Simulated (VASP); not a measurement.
# Cd2SeS (Pmn2_1) in VASP: single point with PBE

Aim: the single point of Cd2SeS with PBE.

Everything below comes from runs of VASP 6.6.1. Logs are shortened: lines on timing, memory, paths and dates and some standing lists are left out, and cuts for length are marked.

**1. The cell of the first run**

It takes space group Pmn2_1 (No. 31, orthorhombic). The conventional cell has a = 4.382 Å, b = 8.430 Å, c = 6.196 Å, α = 90.00°, β = 90.00°, γ = 90.00°. Within 3.4 Å of Cd (site symmetry m) lie 3 S at 2.59 to 2.62 Å and 1 Se at 2.70 Å. Within 3.4 Å of Cd (site symmetry m) lie 1 S at 2.58 Å and 3 Se at 2.69 to 2.70 Å. S (site symmetry m) has 4 Cd at 2.58 to 2.62 Å within 3.4 Å. Se (site symmetry m) has 4 Cd at 2.69 to 2.70 Å within 3.5 Å.

**2. Single point, PBE**

The input, INCAR:

```
  ALGO = Normal
  EDIFF = 1E-6
  ENCUT = 400
  GGA = PE
  GGA_COMPAT = False
  ISIF = 2
  ISMEAR = 0
  LASPH = True
  LCHARG = True
  LELF = True
  LREAL = False
  LVHAR = True
  LWAVE = False
  NBANDS = 46
  NELM = 120
  PREC = Accurate
  SIGMA = 0.03
```

The input, KPOINTS:

```
k-points
0
Gamma
  6 4 4
```

The input, POSCAR:

```
Cd2SeS
1.0
    4.3815180566      0.0000000000      0.0000000000
    0.0000000000      6.1964022626      0.0000000000
    0.0000000000      0.0000000000      8.4300995302
Cd S Se
4 2 2
Direct
    0.0000000000      0.0139334824      0.0025735063
    0.5000000000      0.5139334824      0.2367968358
    0.0000000000      0.9925620411      0.4866716548
    0.5000000000      0.4925620411      0.7526986873
    0.5000000000      0.2464312222      0.0000935627
    0.0000000000      0.7464312222      0.2392767794
    0.5000000000      0.2470732544      0.4896420264
    0.0000000000      0.7470732544      0.7497283157
```

Potentials or basis: VASP PAW PBE potentials, release 64 (Cd, S, Se).

Started as:

```bash
> cat potpaw_PBE.64/Cd/POTCAR potpaw_PBE.64/S/POTCAR potpaw_PBE.64/Se/POTCAR > POTCAR
> mpirun -np 1 vasp_std > vasp.out
```

OUTCAR:

```text
EDIFF = 1E-6
   ENCUT = 400
   GGA = PE
   ISIF = 2
   ISMEAR = 0
   LASPH = True
   LREAL = False
   NELM = 120
   PREC = Accurate

 ion  position               nearest neighbor table
   1  0.000  0.014  0.003-   6 2.59   5 2.62   5 2.62   8 2.70
   2  0.500  0.514  0.237-   5 2.59   6 2.62   6 2.62   7 2.70
   3  0.000  0.993  0.487-   6 2.58   8 2.69   7 2.70   7 2.70
   4  0.500  0.493  0.753-   5 2.58   7 2.69   8 2.70   8 2.70
   5  0.500  0.246  0.000-   4 2.58   2 2.59   1 2.62   1 2.62
   6  0.000  0.746  0.239-   3 2.58   1 2.59   2 2.62   2 2.62
   7  0.500  0.247  0.490-   4 2.69   2 2.70   3 2.70   3 2.70
   8  0.000  0.747  0.750-   3 2.69   1 2.70   4 2.70   4 2.70

  LATTYP: Found a simple orthorhombic cell.
 ALAT       =     4.3815180566
 B/A-ratio  =     1.4142135631
 C/A-ratio  =     1.9240134176

  Lattice vectors:

 A1 = (   4.3815180566,   0.0000000000,   0.0000000000)
 A2 = (   0.0000000000,   6.1964022626,   0.0000000000)
 A3 = (   0.0000000000,   0.0000000000,   8.4300995302)

Analysis of symmetry for initial positions (statically):
=====================================================================
 Subroutine PRICEL returns:
 Original cell was already a primitive cell.

 Routine SETGRP: Setting up the symmetry group for a
 simple orthorhombic supercell.

 Subroutine GETGRP returns: Found  4 space group operations
 (whereof  2 operations were pure point group operations)
 out of a pool of  8 trial point group operations.

The static configuration has the point symmetry C_1h.
 The point group associated with its full space group is C_2v.

Analysis of symmetry for dynamics (positions and initial velocities):
=====================================================================
 Subroutine PRICEL returns:
 Original cell was already a primitive cell.

 Routine SETGRP: Setting up the symmetry group for a
 simple orthorhombic supercell.

 Subroutine GETGRP returns: Found  4 space group operations
 (whereof  2 operations were pure point group operations)
 out of a pool of  8 trial point group operations.

The dynamic configuration has the point symmetry C_1h.
 The point group associated with its full space group is C_2v.

 Subroutine INISYM returns: Found  4 space group operations
 (whereof  2 operations are pure point group operations),
 and found     1 'primitive' translations
[... 109 lines left out ...]
   EDIFFG = 0.1E-04   stopping-criterion for IOM
   NSW    =      0    number of steps for IOM
   IBRION =     -1    ionic relax: 0-MD 1-quasi-New 2-CG
   NFREE  =      0    steps in history (QN), initial steepest desc. (CG)
   ISIF   =      2    stress and relaxation
   ISYM   =      2    0-nonsym 1-usesym 2-fastsym
   POTIM  = 0.5000    time-step for ionic-motion
   TEBEG  =    0.0;   TEEND  =   0.0 temperature during run
   PSTRESS=    0.0 pullay stress
   NELECT =      72.0000    total number of electrons
   NUPDOWN=      -1.0000    fix difference up-down
   EMIN   =  10.00;   EMAX   =-10.00  energy-range for DOS
   EFERMI =   0.00;   METHOD = LEGACY
   ISMEAR =     0;   SIGMA  =   0.03  broadening in eV -4-tet -1-fermi 0-gaus
   EFERMI_NEDOS =   21; number of points for ismear=-14 and -15
   IALGO  =     38    algorithm
   IMIX   =      4    mixing-type and parameters
     AMIX     =   0.40;   BMIX     =  1.00
     AMIX_MAG =   1.60;   BMIX_MAG =  1.00
  volume/ion in A,a.u.               =      28.61       193.06
  Fermi-wavevector in a.u.,A,eV,Ry     =   1.113405  2.104031 16.866759  1.239672
  Thomas-Fermi vector in A             =   2.249990
   LORBIT       =      0    0 simple, 1 ext, 2 COOP (PROOUT), +10 PAW based schemes
   GGA     = PE    functional components
   LHFCALC =     F    Hartree Fock is set to
   AEXX    =    0.0000 exact exchange contribution
   IVDW    =     0    specifies the selected vdW correction
   LEPSILON=     F    determine dielectric tensor
   LRPA    =     F    only Hartree local field effects (RPA)
 non-spin polarized calculation
 Gauss-broadening in eV      SIGMA  =   0.03
  energy-cutoff  :      400.00
  volume of cell :      228.87
 maximum number of plane-waves:      4192
 NGX is ok and might be reduce to    30
   NGX = 15   NGY = 21   NGZ = 27

 number of electron      71.9999957 magnetization

 Free energy of the ion-electron system (eV)
  ---------------------------------------------------
  ext. energy  EPLUGINS =         0.00000000
  ---------------------------------------------------
  free energy    TOTEN  =       -23.19922329 eV

  energy without entropy =      -23.19922329  energy(sigma->0) =      -23.19922329

 E-fermi :   0.7802     XC(G=0):  -8.6610

 val. band max:        0.5956679129   @ k =   0.0000   0.0000   0.0000
 cond. band min:       1.1851390723   @ k =   0.0000   0.0000   0.0000
 fundamental gap:      0.5894711593
 Fermi energy:         0.7801787364

 k-point     1 :       0.0000    0.0000    0.0000
  band No.  band energies     occupation
      1     -11.5458      2.00000
      2     -11.2078      2.00000
      3     -11.1978      2.00000
      4     -11.1078      2.00000
      5      -7.1034      2.00000
      6      -7.1023      2.00000
[... 1165 lines left out ...]
     45       7.0038      0.00000
     46       7.0038      0.00000

 [... further k-points ...]

------------------------ aborting loop because EDIFF is reached ----------------------------------------

  FORCE on cell =-STRESS in cart. coord.  units (eV):
  Direction    XX          YY          ZZ          XY          YZ          ZX
  --------------------------------------------------------------------------------------
  -------------------------------------------------------------------------------------
  Total       -3.2657210     -2.4741791     -0.4755223      0.0000000      0.0000000      0.0000000
  in kB      -22.8608699    -17.3198773     -3.3287760      0.0000000      0.0000000      0.0000000
  external PRESSURE =     -14.5031744 kB  Pullay stress =       0.0000000 kB

 VOLUME and BASIS-vectors are now :
 -----------------------------------------------------------------------------
  energy-cutoff  :      400.00
  volume of cell :      228.87
      direct lattice vectors                 reciprocal lattice vectors
     4.381518057  0.000000000  0.000000000     0.228231400  0.000000000  0.000000000
     0.000000000  6.196402263  0.000000000     0.000000000  0.161383971  0.000000000
     0.000000000  0.000000000  8.430099530     0.000000000  0.000000000  0.118622562

 POSITION                                       TOTAL-FORCE (eV/Angst)
 -----------------------------------------------------------------------------------
      0.00000      0.08634      0.02169         0.000000      0.014581     -0.003767
      2.19076      3.18454      1.99622         0.000000      0.014581      0.003767
      0.00000      6.15031      4.10269         0.000000     -0.001952      0.001792
      2.19076      3.05211      6.34532         0.000000     -0.001952     -0.001792
      2.19076      1.52699      0.00079         0.000000     -0.011558      0.001610
      0.00000      4.62519      2.01713         0.000000     -0.011558     -0.001610
      2.19076      1.53097      4.12773         0.000000     -0.001071      0.001728
      0.00000      4.62917      6.32028         0.000000     -0.001071     -0.001728
 -----------------------------------------------------------------------------------
    total drift:                                0.000000      0.001450      0.000034

  FREE ENERGIE OF THE ION-ELECTRON SYSTEM (eV)
  ---------------------------------------------------
  free  energy   TOTEN  =       -23.1992232868 eV

  energy  without entropy=      -23.1992232868  energy(sigma->0) =      -23.19922329
```

OSZICAR:

```text
N       E                     dE             d eps       ncg     rms          rms(c)
DAV:   1     0.437998679505E+03    0.43800E+03   -0.29922E+04  3328   0.115E+03
DAV:   2     0.257404711793E+01   -0.43542E+03   -0.42469E+03  3748   0.317E+02
DAV:   3    -0.247860427315E+02   -0.27360E+02   -0.27203E+02  3862   0.775E+01
DAV:   4    -0.251227150658E+02   -0.33667E+00   -0.33636E+00  3784   0.825E+00
DAV:   5    -0.251277150410E+02   -0.50000E-02   -0.49996E-02  3874   0.979E-01    0.123E+01
DAV:   6    -0.232452966457E+02    0.18824E+01   -0.39814E+00  4112   0.135E+01    0.983E+00
DAV:   7    -0.232058504891E+02    0.39446E-01   -0.13264E+00  3710   0.443E+00    0.461E+00
DAV:   8    -0.232008267506E+02    0.50237E-02   -0.15950E-01  3856   0.284E+00    0.624E-01
DAV:   9    -0.231982754116E+02    0.25513E-02   -0.30868E-02  3782   0.139E+00    0.188E-01
DAV:  10    -0.231987736836E+02   -0.49827E-03   -0.28342E-03  3664   0.317E-01    0.142E-01
DAV:  11    -0.231990602872E+02   -0.28660E-03   -0.32536E-04  3738   0.904E-02    0.694E-02
DAV:  12    -0.231992103292E+02   -0.15004E-03   -0.17012E-04  3630   0.612E-02    0.264E-02
DAV:  13    -0.231992231137E+02   -0.12785E-04   -0.17260E-05  3834   0.217E-02    0.943E-03
DAV:  14    -0.231992232868E+02   -0.17307E-06   -0.69075E-06  3378   0.146E-02
   1 F= -.23199223E+02 E0= -.23199223E+02  d E =-.658029E-20
```

Wall time 6.6 min (1 thread of Oxide Virtual Turin-like, shared host); peak memory 0.34 GiB.

Results:

- Free energy: -23.1992 eV
- Pressure: -1.5 GPa
- Largest force: 0.015 eV/Å
- Band gap on the k mesh: 0.59 eV

Forces in eV/Å, atoms in the order of the input:
```
Cd   0.000  0.015 -0.004
Cd   0.000  0.015  0.004
Cd   0.000 -0.002  0.002
Cd   0.000 -0.002 -0.002
S    0.000 -0.012  0.002
S    0.000 -0.012 -0.002
Se   0.000 -0.001  0.002
Se   0.000 -0.001 -0.002
```

Stress tensor (GPa, compression positive):
```
-2.29  0.00  0.00
 0.00 -1.73  0.00
 0.00  0.00 -0.33
```

Caveat: semilocal functionals underestimate gaps, and a narrow one can read as zero.
